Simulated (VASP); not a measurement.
# TiO2 (I4/m) in VASP: further runs, part 2 of 2

VASP 6.6.1. The steps go on from the part before.

## 3. Single point, r2SCAN (equal strain along all axes, cell held: +4.0 %, then relaxed in part)

POSCAR reads:

```
TiO2
1.0
   -4.5228588644      4.5228588644      1.9561150316
    4.5228588644     -4.5228588644      1.9561150316
    4.5228588644      4.5228588644     -1.9561150316
Ti O
4 8
Direct
    0.2892026066      0.0134814755      0.3026840822
    0.0134814755      0.7107973934      0.7242788689
    0.9865185245      0.2892026066      0.2757211311
    0.7107973934      0.9865185245      0.6973159178
    0.4847592826      0.1531273425      0.6378866251
    0.1557008159      0.8422061402     -0.0020930438
    0.1531273425      0.5152407174      0.6683680599
    0.1577938598      0.1557008159      0.3134946757
    0.8422061402      0.8442991841      0.6865053243
    0.8468726575      0.4847592826      0.3316319401
    0.8442991841      0.1577938598      1.0020930438
    0.5152407174      0.8468726575      0.3621133749
```

INCAR.step1 reads:

```
  PREC = Accurate
  ENCUT = 520
  ISMEAR = 0
  SIGMA = 0.02
  LREAL = False
  LASPH = True
  NELM = 60
  NBANDS = 60
  GGA = PE
  ALGO = Normal
  EDIFF = 1E-4
  LWAVE = True
  LCHARG = False
  KPAR = 4
```

INCAR.step2 reads:

```
  PREC = Accurate
  ENCUT = 520
  EDIFF = 1E-6
  ISMEAR = 0
  SIGMA = 0.02
  LREAL = False
  LASPH = True
  NELM = 60
  ALGO = Normal
  ISIF = 2
  LWAVE = False
  LCHARG = False
  METAGGA = R2SCAN
  LMIXTAU = True
  NBANDS = 60
  ISTART = 1
  KPAR = 4
```

KPOINTS reads:

```
Automatic mesh
0
Gamma
  8 8 8
```

Potentials or basis: VASP PAW PBE potentials, release 64 (Ti_sv, O).

Launch:

```console
$ cat potpaw_PBE.64/Ti_sv/POTCAR potpaw_PBE.64/O/POTCAR > POTCAR
$ cp INCAR.step1 INCAR
$ mpirun -np 4 vasp_std > vasp.out
$ cp INCAR.step2 INCAR
$ mpirun -np 4 vasp_std > vasp.out
```

OUTCAR:

```text
PREC = Accurate
   ENCUT = 520
   EDIFF = 1E-6
   ISMEAR = 0
   LREAL = False
   LASPH = True
   NELM = 60
   ISIF = 2
   METAGGA = R2SCAN
   ISTART = 1

 ion  position               nearest neighbor table
   1  0.289  0.013  0.303-   8 1.75   6 1.96  10 2.04  10 2.04   5 2.17
   2  0.013  0.711  0.724-   6 1.75   9 1.96   5 2.04   5 2.04   7 2.17
   3  0.987  0.289  0.276-  11 1.75   8 1.96  12 2.04  12 2.04  10 2.17
   4  0.711  0.987  0.697-   9 1.75  11 1.96   7 2.04   7 2.04  12 2.17
   5  0.485  0.153  0.638-   2 2.04   2 2.04   1 2.17
   6  0.156  0.842  0.998-   2 1.75   1 1.96
[... 1743 lines left out ...]
 VOLUME and BASIS-vectors are now :
 -----------------------------------------------------------------------------
  energy-cutoff  :      520.00
  volume of cell :      160.06
      direct lattice vectors                 reciprocal lattice vectors
    -4.522858864  4.522858864  1.956115032     0.000000000  0.110549547  0.255608690
     4.522858864 -4.522858864  1.956115032     0.110549547  0.000000000  0.255608690
     4.522858864  4.522858864 -1.956115032     0.110549547  0.110549547  0.000000000

 POSITION                                       TOTAL-FORCE (eV/Angst)
 -----------------------------------------------------------------------------------
      0.12195      2.61605     -0.00000        -0.143926      0.163871     -0.000000
      6.42967      0.12195      0.00000        -0.163871     -0.143926      0.000000
     -1.90681      4.40091      1.95612         0.163871      0.143926     -0.000000
      4.40091      1.90681      1.95612         0.143926     -0.163871     -0.000000
      1.38515      4.38500      0.00000        -0.010390      0.013735      0.000000
      7.61836      1.40843     -0.00000         0.125624      0.140921     -0.000000
      4.66072      1.38515      0.00000        -0.013735     -0.010390      0.000000
      1.40843      1.42736      0.00000         0.140921     -0.125624      0.000000
      3.11443      3.09550      1.95612        -0.140921      0.125624     -0.000000
     -0.13786      3.13771      1.95612         0.013735      0.010390      0.000000
     -3.09550      3.11443      1.95612        -0.125624     -0.140921     -0.000000
      3.13771      0.13786      1.95612         0.010390     -0.013735      0.000000
 -----------------------------------------------------------------------------------
    total drift:                               -0.000000     -0.000000      0.000000

  FREE ENERGIE OF THE ION-ELECTRON SYSTEM (eV)
  ---------------------------------------------------
  free  energy   TOTEN  =      -138.1494784280 eV

  energy  without entropy=     -138.1494784280  energy(sigma->0) =     -138.14947843
```

OUTCAR.step1:

```text
PREC = Accurate
   ENCUT = 520
   ISMEAR = 0
   LREAL = False
   LASPH = True
[... 1773 lines left out ...]
      3.11443      3.09550      1.95612        -0.126449      0.133213      0.000000
     -0.13786      3.13771      1.95612        -0.005863     -0.080211      0.000000
     -3.09550      3.11443      1.95612        -0.133213     -0.126449     -0.000000
      3.13771      0.13786      1.95612        -0.080211      0.005863      0.000000
 -----------------------------------------------------------------------------------
    total drift:                               -0.000000     -0.000000      0.000000

  FREE ENERGIE OF THE ION-ELECTRON SYSTEM (eV)
  ---------------------------------------------------
  free  energy   TOTEN  =      -106.7543166238 eV

  energy  without entropy=     -106.7543166238  energy(sigma->0) =     -106.75431662
```

OSZICAR.step1:

```text
N       E                     dE             d eps       ncg     rms          rms(c)
DAV:   1     0.146718713640E+04    0.14672E+04   -0.48049E+04  9592   0.182E+03
DAV:   2     0.168027415297E+03   -0.12992E+04   -0.12311E+04  9608   0.562E+02
DAV:   3    -0.117925283513E+03   -0.28595E+03   -0.27782E+03 11968   0.232E+02
DAV:   4    -0.140088620886E+03   -0.22163E+02   -0.22112E+02 13960   0.697E+01
DAV:   5    -0.141625001310E+03   -0.15364E+01   -0.15357E+01 14616   0.147E+01    0.431E+01
DAV:   6    -0.109589450739E+03    0.32036E+02   -0.23662E+02 13668   0.960E+01    0.217E+01
DAV:   7    -0.107893464232E+03    0.16960E+01   -0.59051E+01 13352   0.438E+01    0.120E+01
DAV:   8    -0.106658869692E+03    0.12346E+01   -0.54159E+00 13160   0.155E+01    0.482E+00
DAV:   9    -0.106801930769E+03   -0.14306E+00   -0.13273E+00 14564   0.558E+00    0.281E+00
DAV:  10    -0.106755422266E+03    0.46509E-01   -0.34872E-01 13652   0.370E+00    0.979E-01
DAV:  11    -0.106790982889E+03   -0.35561E-01   -0.25870E-01 13272   0.346E+00    0.162E+00
DAV:  12    -0.106753340148E+03    0.37643E-01   -0.14611E-01 13008   0.244E+00    0.173E-01
DAV:  13    -0.106754351103E+03   -0.10110E-02   -0.15608E-02 11796   0.552E-01    0.106E-01
DAV:  14    -0.106754536772E+03   -0.18567E-03   -0.25986E-03 13048   0.296E-01    0.150E-01
DAV:  15    -0.106754308030E+03    0.22874E-03   -0.14444E-03 12180   0.220E-01    0.170E-02
DAV:  16    -0.106754316624E+03   -0.85935E-05   -0.11929E-04  6464   0.815E-02
   1 F= -.10675432E+03 E0= -.10675432E+03  d E =-.135229E-36
```

It took 52 min on 4 MPI ranks of Oxide Virtual Turin-like, shared host; peak memory 0.73 GiB.

What came out:

```yaml
Free_energy: -138.1495 eV
Pressure: -15.9 GPa
Largest_force: 0.218 eV/Å
Band_gap_on_the_k_mesh: 2.57 eV (least direct gap 3.00 eV)
```

Forces on the atoms (eV/Å):
```
Ti  -0.144  0.164  0.000
Ti  -0.164 -0.144  0.000
Ti   0.164  0.144  0.000
Ti   0.144 -0.164  0.000
O   -0.010  0.014  0.000
O    0.126  0.141  0.000
O   -0.014 -0.010  0.000
O    0.141 -0.126  0.000
O   -0.141  0.126  0.000
O    0.014  0.010  0.000
O   -0.126 -0.141  0.000
O    0.010 -0.014  0.000
```

Caveat: the cell differs from its parent crystal (equal strain along all axes, cell held: +4.0 %, then relaxed in part); the stress differs along the axes, from -19 to -14 GPa; the PAW data sets were made with another functional, which shifts forces and pressure a little. A k mesh can miss the band edges.
